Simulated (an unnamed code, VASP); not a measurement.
# Two plane-wave programs on MgO

```xyz
8
Lattice="4.1607 0.0000 0.0000 0.0000 -4.1607 0.0000 0.0000 0.0000 -4.1607" Properties=species:S:1:pos:R:3 pbc="T T T"
Mg   -0.1471   -4.3078   -4.5767
Mg    2.0804   -2.0804   -4.1607
Mg    2.0804   -4.1607   -2.0804
Mg    0.0000   -2.0804   -2.0804
O     2.0804    0.0000    0.0000
O     0.0000   -2.0804    0.0000
O     0.0000    0.0000   -2.0804
O     2.0804   -2.0804   -2.0804
```

Alike in both runs: task single point; functional LDA; k mesh 6 × 6 × 6; occupations gaussian, width 0.05 eV; no spin polarisation.

```csv
,VASP,unnamed code
version,VASP 6.6.1,unnamed code
potentials or method,"VASP PAW LDA potentials, release 64 (Mg, O), cutoff 520 eV","scalar-relativistic, plane waves, PAW"
valence electrons in the cell,32,64
```

|  | VASP | unnamed code | unnamed code less VASP |
| --- | --- | --- | --- |
| gap on the k mesh at the Fermi level (eV) | 4.95 | 4.95 | +0.002 |
| least direct gap on the mesh (eV) | 4.95 | 4.95 | +0.002 |
| pressure (GPa) | 6.4 | 7.7 | +1.36 |
| traceless stress, the component that is largest in VASP (GPa) | 11.55 | 10.90 | -0.649 |
| rms of the force components (eV/Å) | 1.934 | 1.845 | -0.0895 |

LDA's correlation is that of Perdew and Zunger in VASP and of Perdew and Wang (1992) in the unnamed code. Atom by atom the forces differ by 0.093 eV/Å (rms over components). VASP's potentials hold 32 valence electrons a cell and the unnamed code's 64, so a difference there can come from the potentials and not from the codes.

Time and hardware:

|  | VASP | unnamed code |
| --- | --- | --- |
| wall time | not given | 22 s |
| run on | 1 core | 2 threads |
| processor | AMD EPYC 7571 | Arm Neoverse N1 |
| launch command | `mpirun -np 1 vasp_std > vasp.out` | `dft run input.yaml --threads 2 --pin off --max-ram 4096MiB --backend cpu --events-out ev --progress --plain --runs-dir out` |

Each run was timed once on a shared host, so it is rough. A time includes anything else that the run computed. The unnamed code was a development build.
